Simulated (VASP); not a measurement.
# GaN (P6_3mc) in VASP: a series of runs

The runs below take GaN through single point, with r2SCAN.

Everything below comes from runs of VASP 6.6.1. Logs are shortened: lines on timing, memory, paths and dates and some standing lists are left out, and cuts for length are marked.

## Step 1: The cell of the first run

Symmetry: P6_3mc, No. 186, hexagonal system. Conventional cell: a = 3.049 Å, b = 3.049 Å, c = 5.184 Å, α = 90.00°, β = 90.00°, γ = 120.00°. Ga (site symmetry 3m) has 4 N at 1.89 to 1.91 Å within 2.5 Å. N (site symmetry 3m) has 4 Ga at 1.89 to 1.91 Å within 2.5 Å.

## Step 2: Single point, r2SCAN (biaxial xy strain -4.2%)

Contents of POSCAR:

```
GaN
1.0
    3.0488206689      0.0000000000      0.0000000000
   -1.5244103345      2.6403561509      0.0000000000
    0.0000000000      0.0000000000      5.1836255286
Ga N
2 2
Direct
    0.3333333333      0.6666666667      0.0033708832
    0.6666666667      0.3333333333      0.5033708832
    0.3333333333      0.6666666667      0.3716291168
    0.6666666667      0.3333333333      0.8716291168
```

Contents of INCAR.step1:

```
SYSTEM = GaN
PREC = Accurate
ENCUT = 520
ISMEAR = 0
SIGMA = 0.01
LREAL = .FALSE.
LASPH = .TRUE.
NELM = 100
NBANDS = 26
GGA = PE
ALGO = Normal
EDIFF = 1E-4
LWAVE = .TRUE.
LCHARG = .FALSE.
```

Contents of INCAR.step2:

```
SYSTEM = GaN
PREC = Accurate
ENCUT = 520
EDIFF = 1E-6
ISMEAR = 0
SIGMA = 0.01
LREAL = .FALSE.
LASPH = .TRUE.
NELM = 100
ALGO = Normal
ISIF = 2
LWAVE = .FALSE.
LCHARG = .FALSE.
METAGGA = R2SCAN
LMIXTAU = .TRUE.
NBANDS = 26
ISTART = 1
```

Contents of KPOINTS:

```
regular mesh
0
G
  12 12 6
  0 0 0
```

Potentials or basis: VASP PAW PBE potentials, release 64 (Ga_d, N).

Started as:

```sh
cat potpaw_PBE.64/Ga_d/POTCAR potpaw_PBE.64/N/POTCAR > POTCAR
cp INCAR.step1 INCAR
mpirun -np 1 vasp_std > vasp.out
cp INCAR.step2 INCAR
mpirun -np 1 vasp_std > vasp.out
```

OUTCAR:

```text
SYSTEM = GaN
   PREC = Accurate
   ENCUT = 520
   EDIFF = 1E-6
   ISMEAR = 0
   LREAL = .FALSE.
   LASPH = .TRUE.
   NELM = 100
   ISIF = 2
   METAGGA = R2SCAN
   ISTART = 1

 ion  position               nearest neighbor table
   1  0.333  0.667  0.003-   4 1.89   4 1.89   4 1.89   3 1.91
   2  0.667  0.333  0.503-   3 1.89   3 1.89   3 1.89   4 1.91
   3  0.333  0.667  0.372-   2 1.89   2 1.89   2 1.89   1 1.91
   4  0.667  0.333  0.872-   1 1.89   1 1.89   1 1.89   2 1.91

  LATTYP: Found a hexagonal cell.
 ALAT       =     3.0488206689
 C/A-ratio  =     1.7002067657

  Lattice vectors:

 A1 = (   3.0488206689,   0.0000000000,   0.0000000000)
 A2 = (  -1.5244103345,   2.6403561509,   0.0000000000)
 A3 = (   0.0000000000,   0.0000000000,   5.1836255286)

Analysis of symmetry for initial positions (statically):
=====================================================================
 Subroutine PRICEL returns:
 Original cell was already a primitive cell.

 Routine SETGRP: Setting up the symmetry group for a
 hexagonal supercell.

 Subroutine GETGRP returns: Found 12 space group operations
 (whereof  6 operations were pure point group operations)
 out of a pool of 24 trial point group operations.

The static configuration has the point symmetry C_3v.
 The point group associated with its full space group is C_6v.

Analysis of symmetry for dynamics (positions and initial velocities):
=====================================================================
 Subroutine PRICEL returns:
 Original cell was already a primitive cell.

 Routine SETGRP: Setting up the symmetry group for a
 hexagonal supercell.

 Subroutine GETGRP returns: Found 12 space group operations
 (whereof  6 operations were pure point group operations)
 out of a pool of 24 trial point group operations.

The dynamic configuration has the point symmetry C_3v.
 The point group associated with its full space group is C_6v.

 Subroutine INISYM returns: Found 12 space group operations
 (whereof  6 operations are pure point group operations),
 and found     1 'primitive' translations

----------------------------------------------------------------------------------------

                                     Primitive cell

  volume of cell :      41.7280

  direct lattice vectors                    reciprocal lattice vectors
     3.048820669  0.000000000  0.000000000     0.327995677  0.189368393  0.000000000
    -1.524410334  2.640356151  0.000000000     0.000000000  0.378736785  0.000000000
     0.000000000  0.000000000  5.183625529     0.000000000  0.000000000  0.192915170

  length of vectors
     3.048820669  3.048820669  5.183625529     0.378736785  0.378736785  0.192915170

  position of ions in fractional coordinates (direct lattice)
     0.333333333  0.666666667  0.003370883
     0.666666667  0.333333333  0.503370883
     0.333333333  0.666666667  0.371629117
     0.666666667  0.333333333  0.871629117

  ion indices of the primitive-cell ions
   primitive index   ion index
                 1           1
                 2           2
                 3           3
                 4           4

----------------------------------------------------------------------------------------

 KPOINTS: regular mesh

Automatic generation of k-mesh.
 Grid dimensions read from file:
 generate k-points for:   12   12    6

 Generating k-lattice:

  Cartesian coordinates                     Fractional coordinates (reciprocal lattice)
     0.027332973  0.015780699  0.000000000     0.083333333  0.000000000  0.000000000
     0.000000000  0.031561399  0.000000000     0.000000000  0.083333333  0.000000000
     0.000000000  0.000000000  0.032152528     0.000000000  0.000000000  0.166666667

  Length of vectors
     0.031561399  0.031561399  0.032152528

  Shift w.r.t. Gamma in fractional coordinates (k-lattice)
     0.000000000  0.000000000  0.000000000

 Subroutine IBZKPT returns following result:
 ===========================================

 Found     76 irreducible k-points:

 Following reciprocal coordinates:
            Coordinates               Weight
  0.000000  0.000000  0.000000      1.000000
  0.083333  0.000000  0.000000      6.000000
  0.166667  0.000000  0.000000      6.000000
  0.250000  0.000000  0.000000      6.000000
  0.333333  0.000000  0.000000      6.000000
  0.416667  0.000000  0.000000      6.000000
[... 16 lines left out ...]
  0.250000  0.000000  0.166667     12.000000
  0.333333  0.000000  0.166667     12.000000
 [... further k-points ...]
   k-points           NKPTS =     76   k-points in BZ     NKDIM =     76   number of bands    NBANDS=     26
   number of dos      NEDOS =    301   number of ions     NIONS =      4
   total plane-waves  NPLWV =  23040
   dimension x,y,z NGX =    24 NGY =   24 NGZ =   40
   dimension x,y,z NGXF=    48 NGYF=   48 NGZF=   80
   ions per type =               2   2
   NGX,Y,Z   is equivalent  to a cutoff of  13.09, 13.09, 12.83 a.u.
   NGXF,Y,Z  is equivalent  to a cutoff of  26.17, 26.17, 25.66 a.u.
 SYSTEM =  GaN
   PREC   = accura    normal or accurate (medium, high low for compatibility)
   ISTART =      1    job   : 0-new  1-cont  2-samecut
   ICHARG =      0    charge: 1-file 2-atom 10-const
   ISPIN  =      1    spin polarized calculation?
   LNONCOLLINEAR =      F non collinear calculations
   LSORBIT =      F    spin-orbit coupling
   LASPH  =      T    aspherical Exc in radial PAW
   ENCUT  =  520.0 eV  38.22 Ry    6.18 a.u.   5.67  5.67  9.64*2*pi/ulx,y,z
   NELM   =    100;   NELMIN=  2; NELMDL=  0     # of ELM steps
   EDIFF  = 0.1E-05   stopping-criterion for ELM
   LREAL  =      F    real-space projection
   EDIFFG = 0.1E-04   stopping-criterion for IOM
   NSW    =      0    number of steps for IOM
   IBRION =     -1    ionic relax: 0-MD 1-quasi-New 2-CG
   NFREE  =      0    steps in history (QN), initial steepest desc. (CG)
   ISIF   =      2    stress and relaxation
   ISYM   =      2    0-nonsym 1-usesym 2-fastsym
   POTIM  = 0.5000    time-step for ionic-motion
   TEBEG  =    0.0;   TEEND  =   0.0 temperature during run
   PSTRESS=    0.0 pullay stress
   NELECT =      36.0000    total number of electrons
   NUPDOWN=      -1.0000    fix difference up-down
   EMIN   =  10.00;   EMAX   =-10.00  energy-range for DOS
   EFERMI =   0.00;   METHOD = LEGACY
   ISMEAR =     0;   SIGMA  =   0.01  broadening in eV -4-tet -1-fermi 0-gaus
   EFERMI_NEDOS =   21; number of points for ismear=-14 and -15
   IALGO  =     38    algorithm
   IMIX   =      4    mixing-type and parameters
     AMIX     =   0.40;   BMIX     =  1.00
     AMIX_MAG =   1.60;   BMIX_MAG =  1.00
  volume/ion in A,a.u.               =      10.43        70.40
  Fermi-wavevector in a.u.,A,eV,Ry     =   1.558474  2.945089 33.046406  2.428842
  Thomas-Fermi vector in A             =   2.661973
   LORBIT       =      0    0 simple, 1 ext, 2 COOP (PROOUT), +10 PAW based schemes
   METAGGA = R2SCAN    functional components
   LHFCALC =     F    Hartree Fock is set to
   AEXX    =    0.0000 exact exchange contribution
   IVDW    =     0    specifies the selected vdW correction
   LEPSILON=     F    determine dielectric tensor
   LRPA    =     F    only Hartree local field effects (RPA)
 non-spin polarized calculation
 Gauss-broadening in eV      SIGMA  =   0.01
  energy-cutoff  :      520.00
  volume of cell :       41.73
 maximum number of plane-waves:      1135
 NGX is ok and might be reduce to    24

 number of electron      35.9999983 magnetization

 Free energy of the ion-electron system (eV)
  ---------------------------------------------------
  ext. energy  EPLUGINS =         0.00000000
  ---------------------------------------------------
  free energy    TOTEN  =       -43.51373729 eV

  energy without entropy =      -43.51373729  energy(sigma->0) =      -43.51373729

 E-fermi :   6.2801     XC(G=0): -13.1873

 val. band max:        6.2030698050   @ k =   0.0000   0.0000   0.0000
 cond. band min:       8.8932713237   @ k =   0.0000   0.0000   0.0000
 fundamental gap:      2.6902015187
 Fermi energy:         6.2800690617

 k-point     1 :       0.0000    0.0000    0.0000
  band No.  band energies     occupation
      1     -11.5082      2.00000
      2     -10.2792      2.00000
      3      -7.8709      2.00000
      4      -7.8288      2.00000
      5      -7.8288      2.00000
      6      -7.7470      2.00000
[... 18 lines left out ...]
     25      19.5664      0.00000
     26      19.5664      0.00000

 k-point     2 :       0.0833    0.0000    0.0000
  band No.  band energies     occupation
      1     -11.4244      2.00000
      2     -10.2491      2.00000
      3      -7.8574      2.00000
      4      -7.8145      2.00000
      5      -7.8125      2.00000
      6      -7.7370      2.00000
[... 18 lines left out ...]
     25      19.0907      0.00000
     26      19.7232      0.00000

 k-point     3 :       0.1667    0.0000    0.0000
  band No.  band energies     occupation
      1     -11.1915      2.00000
      2     -10.1724      2.00000
      3      -7.8220      2.00000
      4      -7.7793      2.00000
      5      -7.7576      2.00000
      6      -7.6961      2.00000
[... 18 lines left out ...]
     25      18.8211      0.00000
     26      19.9474      0.00000

 k-point     4 :       0.2500    0.0000    0.0000
  band No.  band energies     occupation
      1     -10.8676      2.00000
      2     -10.0821      2.00000
      3      -7.7853      2.00000
      4      -7.7424      2.00000
      5      -7.6853      2.00000
      6      -7.6055      2.00000
[... 18 lines left out ...]
     25      18.9604      0.00000
     26      19.8215      0.00000
[... 496 lines left out ...]
      1     -11.1134      2.00000
      2     -10.2219      2.00000
      3      -7.8120      2.00000
      4      -7.7738      2.00000
      5      -7.7512      2.00000
      6      -7.6977      2.00000
[... 18 lines left out ...]
     25      18.5308      0.00000
     26      19.8529      0.00000

 k-point    23 :       0.2500    0.0000    0.1667
  band No.  band energies     occupation
      1     -10.8022      2.00000
      2     -10.1166      2.00000
      3      -7.7824      2.00000
      4      -7.7336      2.00000
      5      -7.6951      2.00000
      6      -7.6149      2.00000
[... 18 lines left out ...]
     25      18.6214      0.00000
     26      20.4347      0.00000

 k-point    24 :       0.3333    0.0000    0.1667
  band No.  band energies     occupation
      1     -10.4976      2.00000
      2     -10.0309      2.00000
      3      -7.7690      2.00000
      4      -7.7084      2.00000
      5      -7.6533      2.00000
      6      -7.5487      2.00000
[... 18 lines left out ...]
     25      18.7855      0.00000
     26      20.7301      0.00000

 [... further k-points ...]

------------------------ aborting loop because EDIFF is reached ----------------------------------------

  FORCE on cell =-STRESS in cart. coord.  units (eV):
  Direction    XX          YY          ZZ          XY          YZ          ZX
  --------------------------------------------------------------------------------------
  -------------------------------------------------------------------------------------
  Total        6.9106245      6.9106245      3.0576890     -0.0000000      0.0000000      0.0000000
  in kB      265.3382548    265.3382548    117.4021033     -0.0000000      0.0000000      0.0000000
  external PRESSURE =     216.0262043 kB  Pullay stress =       0.0000000 kB

 VOLUME and BASIS-vectors are now :
 -----------------------------------------------------------------------------
  energy-cutoff  :      520.00
  volume of cell :       41.73
      direct lattice vectors                 reciprocal lattice vectors
     3.048820669  0.000000000  0.000000000     0.327995677  0.189368393  0.000000000
    -1.524410334  2.640356151  0.000000000     0.000000000  0.378736785  0.000000000
     0.000000000  0.000000000  5.183625529     0.000000000  0.000000000  0.192915170

 POSITION                                       TOTAL-FORCE (eV/Angst)
 -----------------------------------------------------------------------------------
     -0.00000      1.76024      0.01747        -0.000000      0.000000      0.020357
      1.52441      0.88012      2.60929         0.000000     -0.000000      0.020357
     -0.00000      1.76024      1.92639         0.000000      0.000000     -0.020357
      1.52441      0.88012      4.51820         0.000000      0.000000     -0.020357
 -----------------------------------------------------------------------------------
    total drift:                                0.000002      0.000004      0.025020

  FREE ENERGIE OF THE ION-ELECTRON SYSTEM (eV)
  ---------------------------------------------------
  free  energy   TOTEN  =       -43.5137372900 eV

  energy  without entropy=      -43.5137372900  energy(sigma->0) =      -43.51373729
```

Run time: 8 min. Hardware: 1 thread of Intel Xeon 8259CL, shared host; peak memory 0.21 GiB.

What came out:

```yaml
Free_energy: -43.5137 eV
Pressure: 21.6 GPa
Largest_force: 0.020 eV/Å
Band_gap_on_the_k_mesh: 2.69 eV
```

Forces in eV/Å, atoms in the order of the input:
```
Ga   0.000  0.000  0.020
Ga   0.000  0.000  0.020
N    0.000  0.000 -0.020
N    0.000  0.000 -0.020
```

Stress tensor (GPa, compression positive):
```
26.53  0.00  0.00
 0.00 26.53  0.00
 0.00  0.00 11.74
```

Caveat: the cell differs from its parent crystal (biaxial xy strain -4.2%); the stress differs along the axes, from 12 to 27 GPa; the PAW data sets were made with another functional, which shifts forces and pressure a little.

(Part 1 of 2 ends here.)
